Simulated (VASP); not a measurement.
Write the native input for VASP 6.6.1 that does the following.

```yaml
Task: single point
Functional: LDA
Potentials_or_basis: VASP PAW LDA potentials, release 64 (Ir_sv_GW)
Cutoff: 560 eV
k_mesh: 18 × 18 × 10
Occupations: gaussian, width 0.15 eV
Spin: no spin polarisation
Dipole_correction: no
Further_INCAR_settings: ALGO = Normal; EDIFF = 1e-06; NBANDS = 24
```

The structure of Ir lies in POSCAR:

```
Ir
1.0
    2.7684000000      0.0000000000      0.0000000000
   -1.3842000000      2.3975047278      0.0000000000
    0.0000000000      0.0000000000      4.2400000000
Ir
2
Direct
    0.6666666667      0.3333333333      0.7500000000
    0.3333333333      0.6666666667      0.2500000000
```

This isn't the form of Ir at room conditions, which is fcc.

The input as run:

INCAR

```
  PREC = Accurate
  ENCUT = 560
  EDIFF = 1E-6
  ISMEAR = 0
  SIGMA = 0.15
  LREAL = F
  LASPH = T
  NELM = 120
  ALGO = Normal
  ISIF = 2
  LWAVE = F
  LCHARG = F
  GGA = CA
  NBANDS = 24
  GGA_COMPAT = F
```

KPOINTS

```
regular mesh
0
Gamma
  18 18 10
```

Potentials or basis: VASP PAW LDA potentials, release 64 (Ir_sv_GW).

Run with:

```console
$ cat potpaw_LDA.64/Ir_sv_GW/POTCAR > POTCAR
$ mpirun -np 1 vasp_std > vasp.out
```

Results of the run:

| Property | Result |
| --- | --- |
| Pressure | -3.2 GPa |
| Band gap on the k mesh | zero (bands 17 and 18 overlap by 3.29 eV) |

Caveat: the stress differs along the axes, from -10 to 11 GPa; spin-orbit coupling is left out, which moves the levels of the heavy elements.

Run time: 5.2 min on 1 thread of AMD EPYC 7571, with other jobs on the host, peak memory 0.22 GiB.
